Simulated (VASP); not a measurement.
Write the native input for VASP 6.6.1 that does the following.

| Quantity | Value |
| --- | --- |
| Task | single point |
| Functional | PBE |
| Potentials or basis | VASP PAW PBE potentials, release 64 (Sn_d, O) |
| Cutoff | 600 eV |
| k mesh | 3 × 3 × 3 |
| Occupations | gaussian, width 0.02 eV |
| Spin | no spin polarisation |
| Dipole correction | no |
| Further INCAR settings | ALGO = Normal; EDIFF = 1e-06; NBANDS = 122 |

The structure of SnO2 lies in POSCAR:

```
SnO2
1.0
    4.8271899921     -4.8271899921      0.0000000000
    4.8271899921      4.8271899921      0.0000000000
   -4.8271899921      0.0000000000      6.4763047102
Sn O
8 16
Direct
    0.1250000000      0.6250000000      0.2500000000
    0.3750000000      0.8750000000      0.7500000000
    0.6250000000      0.1250000000      0.2500000000
    0.8750000000      0.3750000000      0.7500000000
    0.0000000000      0.0000000000      0.0000000000
    0.2500000000      0.2500000000      0.5000000000
    0.5000000000      0.5000000000      0.0000000000
    0.7500000000      0.7500000000      0.5000000000
    0.8184234794      0.6250000000      0.2500000000
    0.0684234794      0.8750000000      0.7500000000
    0.3184234794      0.1250000000      0.2500000000
    0.5684234794      0.3750000000      0.7500000000
    0.4315765206      0.6250000000      0.2500000000
    0.6815765206      0.8750000000      0.7500000000
    0.9315765206      0.1250000000      0.2500000000
    0.1815765206      0.3750000000      0.7500000000
    0.0000000000      0.3065765206      0.0000000000
    0.2500000000      0.5565765206      0.5000000000
    0.5000000000      0.8065765206      0.0000000000
    0.7500000000      0.0565765206      0.5000000000
    0.0000000000      0.6934234794      0.0000000000
    0.2500000000      0.9434234794      0.5000000000
    0.5000000000      0.1934234794      0.0000000000
    0.7500000000      0.4434234794      0.5000000000
```

These files were run (other wordings do the same):

INCAR

```
SYSTEM = SnO2
PREC = Accurate ; ENCUT = 600
EDIFF = 1E-6 ; ISMEAR = 0
SIGMA = 0.02 ; LREAL = .False.
LASPH = .True. ; NELM = 120
ALGO = Normal ; ISIF = 2
LWAVE = .False. ; LCHARG = .False.
GGA = PE ; NBANDS = 122
GGA_COMPAT = .False.
```

KPOINTS

```
Automatic mesh
0
Gamma
  3 3 3
  0 0 0
```

Potentials or basis: VASP PAW PBE potentials, release 64 (Sn_d, O).

Run with:

```sh
$ cat potpaw_PBE.64/Sn_d/POTCAR potpaw_PBE.64/O/POTCAR > POTCAR
$ mpirun -np 1 vasp_std > vasp.out
```

Results of the run:

```yaml
Pressure: 0.4 GPa
Largest_force: 0.016 eV/Å
Band_gap_on_the_k_mesh: 0.67 eV
```

Caveat: semilocal functionals underestimate gaps, and a narrow one can read as zero; spin-orbit coupling is left out, which moves the levels of the heavy elements.

Wall time 8.2 min on 1 thread of Intel(R) Xeon(R) Platinum 8259CL CPU @ 2.50GHz (Skylake/Cascade Lake), on a shared host, peak memory 0.59 GiB.
